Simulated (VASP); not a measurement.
Wanted: the native input for a VASP 6.6.1 run.

```
Task                   : electric field gradients
Functional             : r2SCAN
Potentials or basis    : VASP PAW PBE potentials, release 64 (Nb_sv, H)
Cutoff                 : 520 eV
k mesh                 : 10 × 10 × 10
Occupations            : fermi-dirac, width 0.05 eV
Spin                   : no spin polarisation
Dipole correction      : no
Further INCAR settings : ALGO = Normal; EDIFF = 1e-08; NBANDS = 14
```

NbH2:

```
CELL_PARAMETERS angstrom
0.00000 2.28456 2.28456
2.28456 0.00000 2.28456
2.28456 2.28456 0.00000
ATOMIC_POSITIONS crystal
Nb 0.92500 0.02500 0.02500
H 0.32500 0.22500 0.22500
H 0.75000 0.75000 0.75000
```

This cell differs from its parent crystal: shortest bond scaled by 0.8.

One way to write it, as run:

POSCAR

```
NbH2
1.0
    0.0000000000      2.2845582332      2.2845582332
    2.2845582332      0.0000000000      2.2845582332
    2.2845582332      2.2845582332      0.0000000000
Nb H
1 2
Direct
   -0.0750000000      0.0250000000      0.0250000000
    0.3250000000      0.2250000000      0.2250000000
    0.7500000000      0.7500000000      0.7500000000
```

INCAR.step1

```
SYSTEM = NbH2
PREC     = Accurate       ! precision mode
ENCUT    = 520            ! plane-wave cutoff, eV
ISMEAR   = -1             ! smearing method
SIGMA    = 0.05           ! smearing width, eV
LREAL    = .False.        ! projectors in reciprocal space
LASPH    = .True.         ! aspherical terms in the spheres
NELM     = 80             ! most SCF steps
NBANDS   = 14             ! bands
GGA      = PE             ! functional
ALGO     = Normal         ! electronic algorithm
EDIFF    = 1E-4           ! SCF threshold, eV
LWAVE    = .True.         ! write WAVECAR
LCHARG   = .False.        ! write CHGCAR
```

INCAR.step2

```
SYSTEM = NbH2
PREC     = Accurate       ! precision mode
ENCUT    = 520            ! plane-wave cutoff, eV
EDIFF    = 1E-8           ! SCF threshold, eV
ISMEAR   = -1             ! smearing method
SIGMA    = 0.05           ! smearing width, eV
LREAL    = .False.        ! projectors in reciprocal space
LASPH    = .True.         ! aspherical terms in the spheres
NELM     = 80             ! most SCF steps
ALGO     = Normal         ! electronic algorithm
ISIF     = 2              ! what is computed and relaxed
LWAVE    = .False.        ! write WAVECAR
LCHARG   = .False.        ! write CHGCAR
METAGGA  = R2SCAN         ! meta-GGA
LMIXTAU  = .True.       
LEFG     = .True.       
NBANDS   = 14             ! bands
ISTART   = 1
```

KPOINTS

```
Automatic mesh
0
Gamma
  10 10 10
  0 0 0
```

Potentials or basis: VASP PAW PBE potentials, release 64 (Nb_sv, H).

Run with:

```console
$ cat potpaw_PBE.64/Nb_sv/POTCAR potpaw_PBE.64/H/POTCAR > POTCAR
$ cp INCAR.step1 INCAR
$ mpirun -np 1 vasp_std > vasp.out
$ cp INCAR.step2 INCAR
$ mpirun -np 1 vasp_std > vasp.out
```

It gave:

| Quantity | Value |
| --- | --- |
| Pressure | 6.8 GPa |
| Largest force | 5.004 eV/Å |
| Band gap on the k mesh | zero (an odd number of electrons rules out a gap without spin polarisation) |
| Largest electric field gradient by atom | Nb -56.4; H +18.2, -4.4 V/Å² |

Caveat: the cell differs from its parent crystal (shortest bond scaled by 0.8); the cell stands under pressure; without QUAD_EFG the Cq values of the log hold for a quadrupole moment of 1 mb, not for the nuclei; the PAW data sets were made with another functional, which shifts forces and pressure a little.

Wall time 96 s on 1 thread of AMD EPYC 9R45 96-Core Processor (Zen 5), with other jobs on the host, peak memory 0.14 GiB.
